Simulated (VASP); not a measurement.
BAs (r_r2.b): single point with r2SCAN+rVV10

BAs (r_r2.b), a slab with vacuum:

```
B As
1.0
     3.45064    0.00000    0.00000
    -1.72532    2.98834    0.00000
     0.00000    0.00000   21.82000
B As
1 1
Direct
  0.33333 0.66667 0.68060
  0.66667 0.33333 0.68057
```

```yaml
Program: VASP 6.6.1
Task: single point
Functional: r2SCAN
Dispersion: rVV10
Potentials_or_basis: VASP PAW PBE potentials, release 64 (B, As)
Cutoff: 460 eV
k_mesh: 12 × 12 × 1
Occupations: gaussian, width 0.04 eV
Spin: no spin polarisation
Dipole_correction: yes
Further_INCAR_settings: ALGO = Normal; EDIFF = 1e-06; NBANDS = 11
```

- Band gap on the k mesh: 1.03 eV, direct

Levels at points of the mesh, in eV from the valence-band top:
| k point | band 1 | band 2 | band 3 | band 4 | band 5 | band 6 | band 7 | band 8 |
| --- | --- | --- | --- | --- | --- | --- | --- | --- |
| (0.00, 0.00, 0.00) | -14.15 | -3.85 | -1.61 | -1.61 | 3.47 | 4.26 | 4.93 | 4.93 |
| (0.50, 0.00, 0.00) | -11.73 | -8.43 | -3.66 | -0.97 | 1.69 | 2.57 | 8.00 | 8.61 |

Wall time 6.9 min on 1 thread of Intel(R) Xeon(R) Platinum 8375C CPU @ 2.90GHz (Ice Lake) (shared host), peak memory 0.65 GiB.
